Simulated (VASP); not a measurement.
# H4NF (R3c) in VASP: electric field gradients with r2SCAN

Aim: the electric field gradients of H4NF with r2SCAN.

All numbers are computed with VASP 6.6.1; they aren't measurements. Logs are shortened: lines on timing, memory, paths and dates and some standing lists are left out, and cuts for length are marked.

## 1. The cell of the first run

It takes space group R3c (No. 161, trigonal). The conventional cell has a = 8.429 Å, b = 8.429 Å, c = 16.063 Å, α = 90.00°, β = 90.00°, γ = 120.00°. Within 1.4 Å of H (site symmetry 3) lie 1 N at 1.03 Å. Within 1.4 Å of H (site symmetry 1) lie 1 N at 1.04 Å. Within 1.4 Å of H (site symmetry 1) lie 1 N at 1.04 Å. H (site symmetry 1) has 1 N at 1.04 Å within 1.4 Å. H (site symmetry 1) has 1 N at 1.04 Å within 1.4 Å. H (site symmetry 1) has 1 N at 1.04 Å within 1.4 Å. N (site symmetry 3) has 4 H at 1.03 to 1.04 Å within 1.4 Å. N (site symmetry 1) has 4 H at 1.04 Å within 1.4 Å.

## 2. Electric field gradients, r2SCAN

POSCAR

```
H4NF
1.0
    4.2144713920      2.4332261927      5.3543309033
   -4.2144713920      2.4332261927      5.3543309033
    0.0000000000     -4.8664523854      5.3543309033
H N F
32 8 8
Direct
    0.8060766700      0.8060766700      0.8060766700
    0.3060766700      0.3060766700      0.3060766700
    0.8458500100      0.6249401800      0.6821053000
    0.6249401800      0.6821053000      0.8458500100
    0.6821053000      0.8458500100      0.6249401800
    0.3458500100      0.1821053000      0.1249401800
    0.1821053000      0.1249401800      0.3458500100
    0.1249401800      0.3458500100      0.1821053000
    0.2407271300      0.6581937300      0.1474909700
    0.6581937300      0.1474909700      0.2407271300
    0.1474909700      0.2407271300      0.6581937300
    0.7407271300      0.6474909700      0.1581937300
    0.6474909700      0.1581937300      0.7407271300
    0.1581937300      0.7407271300      0.6474909700
    0.0425187900      0.6047046500      0.3397999200
    0.6047046500      0.3397999200      0.0425187900
    0.3397999200      0.0425187900      0.6047046500
    0.5425187900      0.8397999200      0.1047046500
    0.8397999200      0.1047046500      0.5425187900
    0.1047046500      0.5425187900      0.8397999200
    0.0102934400      0.7873930700      0.1210203300
    0.7873930700      0.1210203300      0.0102934400
    0.1210203300      0.0102934400      0.7873930700
    0.5102934400      0.6210203300      0.2873930700
    0.6210203300      0.2873930700      0.5102934400
    0.2873930700      0.5102934400      0.6210203300
    0.0979354800      0.8207460800      0.2999462600
    0.8207460800      0.2999462600      0.0979354800
    0.2999462600      0.0979354800      0.8207460800
    0.5979354800      0.7999462600      0.3207460800
    0.7999462600      0.3207460800      0.5979354800
    0.3207460800      0.5979354800      0.7999462600
    0.7417924500      0.7417924500      0.7417924500
    0.2417924500      0.2417924500      0.2417924500
    0.0974360000      0.7186104600      0.2260129100
    0.7186104600      0.2260129100      0.0974360000
    0.2260129100      0.0974360000      0.7186104600
    0.5974360000      0.7260129100      0.2186104600
    0.7260129100      0.2186104600      0.5974360000
    0.2186104600      0.5974360000      0.7260129100
    0.9183082700      0.9183082700      0.9183082700
    0.4183082700      0.4183082700      0.4183082700
    0.9681344400      0.4437078100      0.5673556700
    0.4437078100      0.5673556700      0.9681344400
    0.5673556700      0.9681344400      0.4437078100
    0.4681344400      0.0673556700      0.9437078100
    0.0673556700      0.9437078100      0.4681344400
    0.9437078100      0.4681344400      0.0673556700
```

INCAR.step1

```
SYSTEM = H4NF
PREC = Accurate
ENCUT = 910
ISMEAR = -1
SIGMA = 0.02
LREAL = Auto
LASPH = .TRUE.
NELM = 120
NBANDS = 94
GGA = PE
ALGO = Normal
EDIFF = 1E-5
LWAVE = .TRUE.
LCHARG = .FALSE.
GGA_COMPAT = .FALSE.
```

INCAR.step2

```
SYSTEM = H4NF
PREC = Accurate
ENCUT = 910
EDIFF = 1E-7
ISMEAR = -1
SIGMA = 0.02
LREAL = Auto
LASPH = .TRUE.
NELM = 120
ALGO = Normal
ISIF = 2
LWAVE = .FALSE.
LCHARG = .FALSE.
METAGGA = R2SCAN
LMIXTAU = .TRUE.
LEFG = .TRUE.
NBANDS = 94
ISTART = 1
GGA_COMPAT = .FALSE.
```

KPOINTS

```
regular mesh
0
G
  3 3 3
  0 0 0
```

Potentials or basis: VASP PAW PBE potentials, release 64 (H_h, N_h, F_h).

Launch:

```sh
cat potpaw_PBE.64/H_h/POTCAR potpaw_PBE.64/N_h/POTCAR potpaw_PBE.64/F_h/POTCAR > POTCAR
cp INCAR.step1 INCAR
mpirun -np 1 vasp_std > vasp.out
cp INCAR.step2 INCAR
mpirun -np 1 vasp_std > vasp.out
```

OUTCAR:

```text
SYSTEM = H4NF
   PREC = Accurate
   ENCUT = 910
   EDIFF = 1E-7
   ISMEAR = -1
   LREAL = Auto
   LASPH = .TRUE.
   NELM = 120
   ISIF = 2
   METAGGA = R2SCAN
   ISTART = 1

 ion  position               nearest neighbor table
   1  0.806  0.806  0.806-  33 1.03
   2  0.306  0.306  0.306-  34 1.03
   3  0.846  0.625  0.682-  33 1.04
   4  0.625  0.682  0.846-  33 1.04
   5  0.682  0.846  0.625-  33 1.04
   6  0.346  0.182  0.125-  34 1.04
[... 28 lines left out ...]
  35  0.097  0.719  0.226-   9 1.04  15 1.04  21 1.04  27 1.04
  36  0.719  0.226  0.097-  10 1.04  16 1.04  22 1.04  28 1.04
  37  0.226  0.097  0.719-  11 1.04  17 1.04  23 1.04  29 1.04
  38  0.597  0.726  0.219-  12 1.04  18 1.04  24 1.04  30 1.04
  39  0.726  0.219  0.597-  13 1.04  19 1.04  25 1.04  31 1.04
  40  0.219  0.597  0.726-  14 1.04  20 1.04  26 1.04  32 1.04
  41  0.918  0.918  0.918-
  42  0.418  0.418  0.418-
  43  0.968  0.444  0.567-
  44  0.444  0.567  0.968-
  45  0.567  0.968  0.444-
  46  0.468  0.067  0.944-
  47  0.067  0.944  0.468-
  48  0.944  0.468  0.067-

  LATTYP: Found a trigonal (rhomboedric) cell.
 ALAT       =     7.2354141720
 COS(alpha) =     0.3214381743

  Lattice vectors:

 A1 = (   4.2144713920,   2.4332261927,   5.3543309033)
 A2 = (  -4.2144713920,   2.4332261927,   5.3543309033)
 A3 = (   0.0000000000,  -4.8664523854,   5.3543309033)

Analysis of symmetry for initial positions (statically):
=====================================================================
 Subroutine PRICEL returns:
 Original cell was already a primitive cell.

 Routine SETGRP: Setting up the symmetry group for a
 trigonal (rhombohedral) supercell.

 Subroutine GETGRP returns: Found  6 space group operations
 (whereof  3 operations were pure point group operations)
 out of a pool of 12 trial point group operations.

The static configuration has the point symmetry C_3 .
 The point group associated with its full space group is C_3v.

Analysis of symmetry for dynamics (positions and initial velocities):
=====================================================================
 Subroutine PRICEL returns:
 Original cell was already a primitive cell.

 Routine SETGRP: Setting up the symmetry group for a
 trigonal (rhombohedral) supercell.

 Subroutine GETGRP returns: Found  6 space group operations
 (whereof  3 operations were pure point group operations)
 out of a pool of 12 trial point group operations.

The dynamic configuration has the point symmetry C_3 .
 The point group associated with its full space group is C_3v.

 Subroutine INISYM returns: Found  6 space group operations
 (whereof  3 operations are pure point group operations),
 and found     1 'primitive' translations

----------------------------------------------------------------------------------------

                                     Primitive cell

  volume of cell :     329.4443

  direct lattice vectors                    reciprocal lattice vectors
     4.214471392  2.433226193  5.354330903     0.118638841  0.068496167  0.062254900
    -4.214471392  2.433226193  5.354330903    -0.118638841  0.068496167  0.062254900
     0.000000000 -4.866452385  5.354330903     0.000000000 -0.136992333  0.062254900

  length of vectors
     7.235414172  7.235414172  7.235414172     0.150474489  0.150474489  0.150474489

  position of ions in fractional coordinates (direct lattice)
     0.806076670  0.806076670  0.806076670
     0.306076670  0.306076670  0.306076670
     0.845850010  0.624940180  0.682105300
     0.624940180  0.682105300  0.845850010
     0.682105300  0.845850010  0.624940180
[... 148 lines left out ...]
   LREAL  =      T    real-space projection
   EDIFFG = 0.1E-05   stopping-criterion for IOM
   NSW    =      0    number of steps for IOM
   IBRION =     -1    ionic relax: 0-MD 1-quasi-New 2-CG
   NFREE  =      0    steps in history (QN), initial steepest desc. (CG)
   ISIF   =      2    stress and relaxation
   ISYM   =      2    0-nonsym 1-usesym 2-fastsym
   POTIM  = 0.5000    time-step for ionic-motion
   TEBEG  =    0.0;   TEEND  =   0.0 temperature during run
   PSTRESS=    0.0 pullay stress
   NELECT =     128.0000    total number of electrons
   NUPDOWN=      -1.0000    fix difference up-down
   EMIN   =  10.00;   EMAX   =-10.00  energy-range for DOS
   EFERMI =   0.00;   METHOD = LEGACY
   ISMEAR =    -1;   SIGMA  =   0.02  broadening in eV -4-tet -1-fermi 0-gaus
   EFERMI_NEDOS =   21; number of points for ismear=-14 and -15
   IALGO  =     38    algorithm
   IMIX   =      4    mixing-type and parameters
     AMIX     =   0.40;   BMIX     =  1.00
     AMIX_MAG =   1.60;   BMIX_MAG =  1.00
  volume/ion in A,a.u.               =       6.86        46.32
  Fermi-wavevector in a.u.,A,eV,Ry     =   1.194586  2.257440 19.416004  1.427036
  Thomas-Fermi vector in A             =   2.330573
   LORBIT       =      0    0 simple, 1 ext, 2 COOP (PROOUT), +10 PAW based schemes
   METAGGA = R2SCAN    functional components
   LHFCALC =     F    Hartree Fock is set to
   AEXX    =    0.0000 exact exchange contribution
   IVDW    =     0    specifies the selected vdW correction
   LEPSILON=     F    determine dielectric tensor
   LRPA    =     F    only Hartree local field effects (RPA)
 non-spin polarized calculation
  energy-cutoff  :      910.00
  volume of cell :      329.44
 maximum number of plane-waves:     20553
   NGX = 35   NGY = 35   NGZ = 35

 number of electron     128.0000001 magnetization

 Free energy of the ion-electron system (eV)
  ---------------------------------------------------
  ext. energy  EPLUGINS =         0.00000000
  ---------------------------------------------------
  free energy    TOTEN  =      -253.49359663 eV

  energy without entropy =     -253.49359663  energy(sigma->0) =     -253.49359663

 E-fermi :  -2.0793     XC(G=0):  -8.9673

 val. band max:       -2.6376822103   @ k =   0.3333   0.3333  -0.0000
 cond. band min:       4.3709039608   @ k =   0.0000   0.0000   0.0000
 fundamental gap:      7.0085861711
 Fermi energy:        -2.0792755020

 k-point     1 :       0.0000    0.0000    0.0000
  band No.  band energies     occupation
      1     -23.2845      2.00000
      2     -23.1082      2.00000
      3     -23.1082      2.00000
      4     -23.0860      2.00000
      5     -23.0742      2.00000
      6     -23.0742      2.00000
[... 463 lines left out ...]
     75       8.8102      0.00000
     76       9.2149      0.00000
 [bands above 76 left out]

------------------------ aborting loop because EDIFF is reached ----------------------------------------

  FORCE on cell =-STRESS in cart. coord.  units (eV):
  Direction    XX          YY          ZZ          XY          YZ          ZX
  --------------------------------------------------------------------------------------
  -------------------------------------------------------------------------------------
  Total        0.0095400      0.0095400      0.3093096      0.0000000      0.0000000     -0.0000000
  in kB        0.0463954      0.0463954      1.5042567      0.0000000      0.0000000     -0.0000000
  external PRESSURE =       0.5323491 kB  Pullay stress =       0.0000000 kB

 VOLUME and BASIS-vectors are now :
 -----------------------------------------------------------------------------
  energy-cutoff  :      910.00
  volume of cell :      329.44
      direct lattice vectors                 reciprocal lattice vectors
     4.214471392  2.433226193  5.354330903     0.118638841  0.068496167  0.062254900
    -4.214471392  2.433226193  5.354330903    -0.118638841  0.068496167  0.062254900
     0.000000000 -4.866452385  5.354330903     0.000000000 -0.136992333  0.062254900

 POSITION                                       TOTAL-FORCE (eV/Angst)
 -----------------------------------------------------------------------------------
      0.00000      0.00000     12.94800         0.000000     -0.000000     -0.023922
      0.00000      0.00000      4.91651         0.000000     -0.000000     -0.023922
      0.93102      0.25933     11.52731        -0.022901     -0.008453      0.018609
     -0.24092     -0.93595     11.52731         0.004130      0.024060      0.018609
     -0.69010      0.67662     11.52731         0.018771     -0.015607      0.018609
      0.69010      0.67662      3.49582        -0.018771     -0.015607      0.018609
[... 40 lines left out ...]
     -3.69336      0.18199      7.92012        -0.000483      0.007062     -0.010804
      2.00429      3.10755      7.92012         0.006358     -0.003112     -0.010804
 -----------------------------------------------------------------------------------
    total drift:                               -0.000000      0.000000     -0.024628

  FREE ENERGIE OF THE ION-ELECTRON SYSTEM (eV)
  ---------------------------------------------------
  free  energy   TOTEN  =      -253.4935966326 eV

  energy  without entropy=     -253.4935966326  energy(sigma->0) =     -253.49359663

 Electric field gradients (V/A^2)
---------------------------------------------------------------------
 ion       V_xx      V_yy      V_zz      V_xy      V_xz      V_yz
---------------------------------------------------------------------
   1     -13.130   -13.130    26.260     0.000    -0.000    -0.000
   2     -13.130   -13.130    26.260     0.000     0.000    -0.000
   3      17.334    -9.678    -7.656     8.131   -10.444    -2.858
   4      -9.967    17.623    -7.656     7.631     2.747    10.474
   5       4.117     3.539    -7.656   -15.762     7.697    -7.616
   6       4.117     3.539    -7.656    15.762    -7.697    -7.616
[... 40 lines left out ...]
  47       5.321    -1.933    -3.388    -2.130    -2.191    -0.787
  48       1.725     1.663    -3.388     4.206     0.414     2.291
---------------------------------------------------------------------

 Electric field gradients after diagonalization (V/A^2)
 (convention: |V_zz| > |V_xx| > |V_yy|)
----------------------------------------------------------------------
 ion       V_xx      V_yy      V_zz     asymmetry (V_yy - V_xx)/ V_zz
----------------------------------------------------------------------
   1     -13.130   -13.130    26.260       0.000
   2     -13.130   -13.130    26.260       0.000
   3     -11.940   -11.431    23.371       0.022
   4     -11.940   -11.431    23.371       0.022
   5     -11.940   -11.431    23.371       0.022
   6     -11.940   -11.431    23.371       0.022
[... 40 lines left out ...]
  47      -4.591    -1.693     6.284       0.461
  48      -4.591    -1.693     6.284       0.461
----------------------------------------------------------------------

           NMR quadrupolar parameters

 Cq : quadrupolar parameter    Cq=e*Q*V_zz/h
 eta: asymmetry parameters     (V_yy - V_xx)/ V_zz
 Q  : nuclear electric quadrupole moment in mb (millibarn)
----------------------------------------------------------------------
 ion       Cq(MHz)       eta       Q (mb)
----------------------------------------------------------------------
   1       0.063       0.000       1.000
   2       0.063       0.000       1.000
   3       0.057       0.022       1.000
   4       0.057       0.022       1.000
   5       0.057       0.022       1.000
   6       0.057       0.022       1.000
[... 40 lines left out ...]
  47       0.015       0.461       1.000
  48       0.015       0.461       1.000
----------------------------------------------------------------------
```

Wall time 49 min (1 thread of Intel Xeon Platinum 8259CL at 2.50GHz (Skylake/Cascade Lake), shared host); peak memory 1 GiB.

What came out:

- Free energy: -253.4936 eV
- Pressure: 0.1 GPa
- Largest force: 0.049 eV/Å
- Band gap on the k mesh: 7.01 eV (least direct gap 7.05 eV)
- Largest electric field gradient by atom: H +26.3, +23.4, +24.8, +23.5, +23.1 (each value once); N +7.0, +3.0 (each value once); F +7.2, +6.3 (each value once) V/Å²

Forces in eV/Å, atoms in the order of the input:
```
H    0.000  0.000 -0.024
H    0.000  0.000 -0.024
H   -0.023 -0.008  0.019
H    0.004  0.024  0.019
H    0.019 -0.016  0.019
H   -0.019 -0.016  0.019
H   -0.004  0.024  0.019
H    0.023 -0.008  0.019
H   -0.040 -0.022  0.000
H    0.001  0.046  0.000
H    0.039 -0.024  0.000
H   -0.039 -0.024  0.000
H   -0.001  0.046  0.000
H    0.040 -0.022  0.000
H   -0.014  0.047  0.005
H    0.048 -0.011  0.005
H   -0.034 -0.036  0.005
H    0.034 -0.036  0.005
H   -0.048 -0.011  0.005
H    0.014  0.047  0.005
H    0.014 -0.016  0.024
H   -0.021 -0.004  0.024
H    0.007  0.020  0.024
H   -0.007  0.020  0.024
H    0.021 -0.004  0.024
H   -0.014 -0.016  0.024
H    0.012  0.013 -0.033
H    0.005 -0.017 -0.033
H   -0.017  0.004 -0.033
H    0.017  0.004 -0.033
H   -0.005 -0.017 -0.033
H   -0.012  0.013 -0.033
N    0.000  0.000  0.000
N    0.000  0.000  0.000
N    0.015 -0.017 -0.001
N   -0.023 -0.004 -0.001
N    0.008  0.022 -0.001
N   -0.008  0.022 -0.001
N    0.023 -0.004 -0.001
N   -0.015 -0.017 -0.001
F    0.000  0.000  0.014
F    0.000  0.000  0.014
F   -0.006 -0.003 -0.011
F    0.000  0.007 -0.011
F    0.006 -0.004 -0.011
F   -0.006 -0.004 -0.011
F    0.000  0.007 -0.011
F    0.006 -0.003 -0.011
```

Stress tensor (GPa, compression positive):
```
0.00 0.00 0.00
0.00 0.00 0.00
0.00 0.00 0.15
```

Electric field gradients, principal values (V/Å²):
| atom | least | middle | greatest (by size) |
| --- | --- | --- | --- |
| 1 H | -13.130 | -13.130 | 26.260 |
| 2 H | -13.130 | -13.130 | 26.260 |
| 3 H | -11.431 | -11.940 | 23.371 |
| 4 H | -11.431 | -11.940 | 23.371 |
| 5 H | -11.431 | -11.940 | 23.371 |
| 6 H | -11.431 | -11.940 | 23.371 |
| 7 H | -11.431 | -11.940 | 23.371 |
| 8 H | -11.431 | -11.940 | 23.371 |
| 9 H | -12.111 | -12.699 | 24.809 |
| 10 H | -12.111 | -12.699 | 24.809 |
| 11 H | -12.111 | -12.699 | 24.809 |
| 12 H | -12.111 | -12.699 | 24.809 |
| 13 H | -12.111 | -12.699 | 24.809 |
| 14 H | -12.111 | -12.699 | 24.809 |
| 15 H | -11.996 | -12.762 | 24.758 |
| 16 H | -11.996 | -12.762 | 24.758 |
| 17 H | -11.996 | -12.762 | 24.758 |
| 18 H | -11.996 | -12.762 | 24.758 |
| 19 H | -11.996 | -12.762 | 24.758 |
| 20 H | -11.996 | -12.762 | 24.758 |
| 21 H | -11.609 | -11.915 | 23.524 |
| 22 H | -11.609 | -11.915 | 23.524 |
| 23 H | -11.609 | -11.915 | 23.524 |
| 24 H | -11.609 | -11.915 | 23.524 |
| 25 H | -11.609 | -11.915 | 23.524 |
| 26 H | -11.609 | -11.915 | 23.524 |
| 27 H | -11.424 | -11.685 | 23.109 |
| 28 H | -11.424 | -11.685 | 23.109 |
| 29 H | -11.424 | -11.685 | 23.109 |
| 30 H | -11.424 | -11.685 | 23.109 |
| 31 H | -11.424 | -11.685 | 23.109 |
| 32 H | -11.424 | -11.685 | 23.109 |
| 33 N | -3.475 | -3.475 | 6.950 |
| 34 N | -3.475 | -3.475 | 6.950 |
| 35 N | -0.423 | -2.601 | 3.024 |
| 36 N | -0.423 | -2.601 | 3.024 |
| 37 N | -0.423 | -2.601 | 3.024 |
| 38 N | -0.423 | -2.601 | 3.024 |
| 39 N | -0.423 | -2.601 | 3.024 |
| 40 N | -0.423 | -2.601 | 3.024 |
| 41 F | -3.580 | -3.580 | 7.160 |
| 42 F | -3.580 | -3.580 | 7.160 |
| 43 F | -1.693 | -4.591 | 6.284 |
| 44 F | -1.693 | -4.591 | 6.284 |
| 45 F | -1.693 | -4.591 | 6.284 |
| 46 F | -1.693 | -4.591 | 6.284 |
| 47 F | -1.693 | -4.591 | 6.284 |
| 48 F | -1.693 | -4.591 | 6.284 |

Caveat: the cutoff is under 1.25 times the usual one of these potentials, so pressure, stress and relaxed cells hold a basis-set (Pulay) error; without QUAD_EFG the Cq values of the log hold for a quadrupole moment of 1 mb, not for the nuclei; the PAW data sets were made with another functional, which shifts forces and pressure a little; an odd mesh through Γ misses points on the zone boundary, where band edges can lie.
